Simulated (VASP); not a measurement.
# TmI4 (Cmmm) in VASP: vibrations by perturbation theory with PBE

Aim: the vibrations by perturbation theory of TmI4 with PBE.

All numbers are computed with VASP 6.6.1; they aren't measurements. Logs are shortened: lines on timing, memory, paths and dates and some standing lists are left out, and cuts for length are marked.

## Step 1: The cell of the first run

It takes space group Cmmm (No. 65, orthorhombic). The conventional cell has a = 10.687 Å, b = 11.342 Å, c = 4.020 Å, α = 90.00°, β = 90.00°, γ = 90.00°. Within 4.1 Å of Tm (site symmetry mmm) lie 6 I at 2.98 to 3.00 Å and 2 Tm at 4.02 Å. I (site symmetry m2m) has 2 Tm at 2.98 Å and 11 I at 4.02 to 4.65 Å within 4.7 Å. I (site symmetry 2mm) has 1 Tm at 3.00 Å and 6 I at 4.02 to 4.23 Å within 4.3 Å.

## Step 2: Vibrations by perturbation theory, PBE

Contents of INCAR:

```
ALGO = Normal ; EDIFF = 1E-8
ENCUT = 500 ; GGA = PE
GGA_COMPAT = False ; IBRION = 8
ISIF = 2 ; ISMEAR = 0
KPAR = 4 ; LASPH = True
LCHARG = False ; LMAXMIX = 6
LREAL = False ; LWAVE = False
NBANDS = 26 ; NELM = 200
NSW = 1 ; PREC = Accurate
SIGMA = 0.1
```

Contents of KPOINTS:

```
k-points
0
Gamma
  4 4 8
```

Contents of POSCAR:

```
TmI4
1.0
    5.3434335203     -5.6712057549      0.0000000000
    5.3434335203      5.6712057549      0.0000000000
    0.0000000000      0.0000000000      4.0198494793
Tm I
1 4
Direct
    0.0000000000      0.0000000000      0.0000000000
    0.8059812546      0.1940187454      0.5000000000
    0.1940187454      0.8059812546      0.5000000000
    0.2803069305      0.2803069305      0.0000000000
    0.7196930695      0.7196930695      0.0000000000
```

Potentials or basis: VASP PAW PBE potentials, release 64 (Tm_3, I), 4f in core.

Started as:

```
cat potpaw_PBE.64/Tm_3/POTCAR potpaw_PBE.64/I/POTCAR > POTCAR
mpirun -np 4 vasp_std > vasp.out
```

OUTCAR:

```text
EDIFF = 1E-8
   ENCUT = 500
   GGA = PE
   IBRION = 8
   ISIF = 2
   ISMEAR = 0
   LASPH = True
   LREAL = False
   NELM = 200
   NSW = 1
   PREC = Accurate

 ion  position               nearest neighbor table
   1  0.000  0.000  0.000-   2 2.98   3 2.98   2 2.98   3 2.98   4 3.00   5 3.00
   2  0.806  0.194  0.500-   1 2.98   1 2.98
   3  0.194  0.806  0.500-   1 2.98   1 2.98
   4  0.280  0.280  0.000-   1 3.00
   5  0.720  0.720  0.000-   1 3.00

  LATTYP: Found a base centered orthorhombic cell.
 ALAT       =    10.6868670406
 B/A-ratio  =     1.0613411271
 C/A-ratio  =     0.3761485442

  Lattice vectors:

 A1 = (   5.3434335203,  -5.6712057549,   0.0000000000)
 A2 = (   5.3434335203,   5.6712057549,   0.0000000000)
 A3 = (   0.0000000000,   0.0000000000,   4.0198494793)

Analysis of symmetry for initial positions (statically):
=====================================================================
 Subroutine PRICEL returns:
 Original cell was already a primitive cell.

 Routine SETGRP: Setting up the symmetry group for a
 base centered orthorhombic supercell.

 Subroutine GETGRP returns: Found  8 space group operations
 (whereof  8 operations were pure point group operations)
 out of a pool of  8 trial point group operations.

The static configuration has the point symmetry D_2h.

Analysis of symmetry for dynamics (positions and initial velocities):
=====================================================================
 Subroutine PRICEL returns:
 Original cell was already a primitive cell.

 Routine SETGRP: Setting up the symmetry group for a
 base centered orthorhombic supercell.

 Subroutine GETGRP returns: Found  8 space group operations
 (whereof  8 operations were pure point group operations)
 out of a pool of  8 trial point group operations.

The dynamic configuration has the point symmetry D_2h.

 Subroutine INISYM returns: Found  8 space group operations
 (whereof  8 operations are pure point group operations),
 and found     1 'primitive' translations

----------------------------------------------------------------------------------------

                                     Primitive cell

  volume of cell :     243.6327

  direct lattice vectors                    reciprocal lattice vectors
     5.343433520 -5.671205755  0.000000000     0.093572793 -0.088164673  0.000000000
     5.343433520  5.671205755  0.000000000     0.093572793  0.088164673  0.000000000
     0.000000000  0.000000000  4.019849479     0.000000000  0.000000000  0.248765533

  length of vectors
     7.791973851  7.791973851  4.019849479     0.128564681  0.128564681  0.248765533

  position of ions in fractional coordinates (direct lattice)
[... 846 lines left out ...]
  -------------------------------------------------------------------------------------
  Total        0.1384174      0.1552661      0.1146670      0.0000000      0.0000000      0.0000000
  in kB        0.9102606      1.0210610      0.7540729      0.0000000      0.0000000      0.0000000
  external PRESSURE =       0.8951315 kB  Pullay stress =       0.0000000 kB

 VOLUME and BASIS-vectors are now :
 -----------------------------------------------------------------------------
  energy-cutoff  :      500.00
  volume of cell :      243.63
      direct lattice vectors                 reciprocal lattice vectors
     5.343433520 -5.671205755  0.000000000     0.093572793 -0.088164673  0.000000000
     5.343433520  5.671205755  0.000000000     0.093572793  0.088164673  0.000000000
     0.000000000  0.000000000  4.019849479     0.000000000  0.000000000  0.248765533

 POSITION                                       TOTAL-FORCE (eV/Angst)
 -----------------------------------------------------------------------------------
      0.00000      0.00000      0.00000         0.000000     -0.000000      0.000000
      5.34343     -3.47057      2.00992         0.000000      0.032610      0.000000
      5.34343      3.47057      2.00992         0.000000     -0.032610     -0.000000
      2.99560      0.00000      0.00000         0.021760      0.000000     -0.000000
      7.69126      0.00000      0.00000        -0.021760      0.000000      0.000000
 -----------------------------------------------------------------------------------
    total drift:                                0.000000     -0.000000      0.000000

  FREE ENERGIE OF THE ION-ELECTRON SYSTEM (eV)
  ---------------------------------------------------
  free  energy   TOTEN  =       -15.3734380260 eV

  energy  without entropy=      -15.3407751506  energy(sigma->0) =      -15.35710659

[... ionic steps 2 to 12 ...]

--------------------------------------- Ionic step       13  -------------------------------------------

------------------------ aborting loop because EDIFF is reached ----------------------------------------

--------------------------------------- Ionic step       14  -------------------------------------------

------------------------ aborting loop because EDIFF is reached ----------------------------------------

--------------------------------------- Ionic step       15  -------------------------------------------

 Free energy of the ion-electron system (eV)
  ---------------------------------------------------
  ---------------------------------------------------
  free energy    TOTEN  =        -0.07663159 eV

  energy without entropy =       -0.07663160

------------------------ aborting loop because EDIFF is reached ----------------------------------------

 INTERNAL STRAIN TENSOR  FOR ION    4  DIRECTION 3   (eV/Angst):
 -----------------------------------------------------------------------------
    -0.00083  0.00000 -1.03186
     0.00000  0.00714  0.00000
    -1.17458  0.00000  0.00626

 INTERNAL STRAIN TENSOR FOR ION    5 for displacements in x,y,z  (eV/Angst):
          X           Y           Z          XY          YZ          ZX
  --------------------------------------------------------------------------------
  x    11.79453     1.41622     2.87277     0.00000     0.00000     0.00000
  y     0.00000     0.00000     0.00000     0.99591     0.00000     0.00000
  z     0.00000     0.00000     0.00000     0.00000     0.00000     1.03186

 SECOND DERIVATIVES (NOT SYMMETRIZED)
 ------------------------------------
               1X          1Y          1Z          2X          2Y          2Z          3X          3Y          3Z          4X          4Y          4Z          5X          5Y          5Z
  1X    -4.290763    0.000000    0.000000   -0.173592    0.000000    0.000000   -0.173592    0.000000    0.000000    2.318973    0.000000    0.000000    2.318973    0.000000    0.000000
  1Y     0.000000   -7.796971    0.000000    0.000000    4.065625    0.000000    0.000000    4.065625    0.000000    0.000000   -0.167140    0.000000    0.000000   -0.167140    0.000000
  1Z     0.000000    0.000000   -3.698259    0.000000    0.000000    1.911961    0.000000    0.000000    1.911961    0.000000    0.000000   -0.062832    0.000000    0.000000   -0.062832
  2X    -0.174754    0.000000    0.000000   -0.641650    0.000000    0.000000    0.102041    0.000000    0.000000    0.357182   -0.279064    0.000000    0.357182    0.279064    0.000000
  2Y     0.000000    4.052710    0.000000    0.000000   -5.198827    0.000000    0.000000    0.718492    0.000000   -0.450207    0.213813    0.000000    0.450207    0.213813    0.000000
  2Z     0.000000    0.000000    1.914188    0.000000    0.000000   -2.806443    0.000000    0.000000    0.453385    0.000000    0.000000    0.219435    0.000000    0.000000    0.219435
  3X    -0.174754    0.000000    0.000000    0.102041    0.000000    0.000000   -0.641650    0.000000    0.000000    0.357182    0.279064    0.000000    0.357182   -0.279064    0.000000
  3Y     0.000000    4.052710    0.000000    0.000000    0.718492    0.000000    0.000000   -5.198827    0.000000    0.450207    0.213813    0.000000   -0.450207    0.213813    0.000000
  3Z     0.000000    0.000000    1.914188    0.000000    0.000000    0.453385    0.000000    0.000000   -2.806443    0.000000    0.000000    0.219435    0.000000    0.000000    0.219435
  4X     2.314395    0.000000    0.000000    0.360183   -0.452399    0.000000    0.360183    0.452399    0.000000   -3.572757    0.000000    0.000000    0.537996    0.000000    0.000000
  4Y     0.000000   -0.160739    0.000000   -0.280848    0.208127    0.000000    0.280848    0.208127    0.000000    0.000000   -0.372708    0.000000    0.000000    0.117192    0.000000
  4Z     0.000000    0.000000   -0.059791    0.000000    0.000000    0.219511    0.000000    0.000000    0.219511    0.000000    0.000000   -0.416980    0.000000    0.000000    0.037749
  5X     2.314395    0.000000    0.000000    0.360183    0.452399    0.000000    0.360183   -0.452399    0.000000    0.537996    0.000000    0.000000   -3.572757    0.000000    0.000000
  5Y     0.000000   -0.160739    0.000000    0.280848    0.208127    0.000000   -0.280848    0.208127    0.000000    0.000000    0.117192    0.000000    0.000000   -0.372708    0.000000
  5Z     0.000000    0.000000   -0.059791    0.000000    0.000000    0.219511    0.000000    0.000000    0.219511    0.000000    0.000000    0.037749    0.000000    0.000000   -0.416980

 Eigenvectors and eigenvalues of the dynamical matrix
 ----------------------------------------------------

   1 f  =    4.434344 THz    27.861807 2PiTHz  147.913805 cm-1    18.338966 meV
             X         Y         Z           dx          dy          dz
      0.000000  0.000000  0.000000     0.000000    0.752789   -0.000000
      5.343434 -3.470565  2.009925     0.000000   -0.464465   -0.000000
      5.343434  3.470565  2.009925     0.000000   -0.464465   -0.000000
      2.995603  0.000000  0.000000    -0.000000    0.030432    0.000000
      7.691264  0.000000  0.000000    -0.000000    0.030432    0.000000
[... 105 lines left out ...]
  15 f/i=    0.004763 THz     0.029929 2PiTHz    0.158887 cm-1     0.019699 meV
             X         Y         Z           dx          dy          dz
      0.000000  0.000000  0.000000    -0.497615   -0.000000    0.000000
      5.343434 -3.470565  2.009925    -0.435260   -0.000000    0.000000
      5.343434  3.470565  2.009925    -0.435260   -0.000000    0.000000
      2.995603  0.000000  0.000000    -0.432132   -0.000000    0.000000
      7.691264  0.000000  0.000000    -0.432132   -0.000000    0.000000

--------------------------------------------------------------------------------------------------------

 ELASTIC MODULI CONTR FROM IONIC RELAXATION (kBar)
 Direction    XX          YY          ZZ          XY          YZ          ZX
 --------------------------------------------------------------------------------
 XX        -445.0964    -51.6271   -107.5005     -0.0000     -0.0000     -0.0000
 YY         -51.6271   -363.9848   -191.8260     -0.0000      0.0000     -0.0000
 ZZ        -107.5005   -191.8260   -115.8219     -0.0000      0.0000     -0.0000
 XY          -0.0000     -0.0000     -0.0000    -31.1099      0.0000     -0.0000
 YZ          -0.0000      0.0000      0.0000      0.0000   -172.5662      0.0000
 ZX          -0.0000     -0.0000     -0.0000     -0.0000      0.0000    -30.7958
 --------------------------------------------------------------------------------
```

Wall time 14 min (4 MPI ranks of Intel Xeon 6975P-C (Granite Rapids), shared host); peak memory 0.9 GiB.

Results:

- Highest phonon frequency at Γ, LO-TO splitting left out: 148 cm⁻¹

Phonon frequencies in cm⁻¹ (negative: imaginary):
```csv
q point,frequencies
"(0.000, 0.000, 0.000)",0 0 0 10 29 31 35 40 51 84 89 103 114 116 148
```

Caveat: spin-orbit coupling is left out, which moves the levels of the heavy elements; this functional lacks dispersion, which binds layers or chains, so the pressure and a relaxed spacing across them are unreliable; the 4f electrons are frozen in the core, so they carry no moment and show no levels; the run has no spin polarisation.
